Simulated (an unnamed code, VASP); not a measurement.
**One calculation of AlSn, two programs**

Contents of POSCAR:

```
AlSn
1.0
    4.1699295613      0.0000000000      0.0000000000
   -2.0849647806      3.6112649320      0.0000000000
    0.0000000000      0.0000000000      3.2846527272
Sn Al
1 1
Direct
    0.3333333333      0.6666666667      0.5000000000
    0.0000000000      0.0000000000      0.0000000000
```

INCAR.step1

```
PREC = Accurate
ENCUT = 520
EDIFF = 1E-5
ISMEAR = -1
SIGMA = 0.05
LREAL = F
LASPH = T
NELM = 100
ALGO = Normal
ISIF = 2
LWAVE = T
LCHARG = F
GGA = PE
NBANDS = 16
```

File INCAR.step2:

```
PREC = Accurate
ENCUT = 520
EDIFF = 1E-6
ISMEAR = -1
SIGMA = 0.05
LREAL = F
LASPH = T
NELM = 100
ALGO = Normal
ISIF = 2
LWAVE = F
LCHARG = F
GGA = PE
LHFCALC = T
HFSCREEN = 0.2079
PRECFOCK = Normal
ISTART = 1
NBANDS = 16
```

Contents of KPOINTS:

```
regular mesh
0
Gamma
  4 4 6
```

input

```
crystal:
  lattice:
    - [4.1699295613, 0.0, 0.0]
    - [-2.0849647806, 3.611264932, 0.0]
    - [0.0, 0.0, 3.2846527272]
  atoms:
    - { symbol: Sn, position: [0.3333333333, 0.6666666667, 0.5] }
    - { symbol: Al, position: [0.0, 0.0, 0.0] }
hamiltonian:
  xc: hse06
  pseudopotentials: { kind: paw }
kpoints:
  mp_grid: { grid: [4, 4, 6] }
scf:
  occupations: { method: fermi_dirac, width: 0.05 }
output:
  forces: true
  stress: true
  eigenvalues: true
```

Alike in both runs: task single point; functional HSE06; k mesh 4 × 4 × 6; occupations fermi-dirac, width 0.05 eV; no spin polarisation.

```csv
,VASP,unnamed code
version,VASP 6.6.1,unnamed code
potentials or method,"VASP PAW PBE potentials, release 64 (Sn_d, Al)",unnamed-code PAW
plane-wave cutoff (eV),520,420
valence electrons in the cell,17,17
```

VASP gave:

```
gap on the k mesh at the Fermi level (eV)                     : none
pressure (GPa)                                                : -0.2
traceless stress, the component that is largest in VASP (GPa) : -0.60
```

Problem. Which values does the unnamed code return?

Solution. gap on the k mesh at the Fermi level (eV): none; pressure (GPa): -0.1; traceless stress, the component that is largest in VASP (GPa): -0.43.

A gap of «none» marks a metal or a gap that the smearing closes.

The k mesh is coarse, so the values compare programs but aren't converged.

Run times:

|  | VASP | unnamed code |
| --- | --- | --- |
| wall time | not given | 10 s |
| run on | 1 core | 2 threads |
| processor | Intel Xeon Platinum 8259CL (Skylake/Cascade Lake) | AMD EPYC 7R13 (Zen 3) |
| GPUs | none | 1 NVIDIA H100 GPU |
| launch command | `mpirun -np 1 vasp_std > vasp.out` | not recorded |

Each run was timed once on a host shared with other jobs, which can slow it. A run may also have computed things that aren't shown. The unnamed code was a development build.
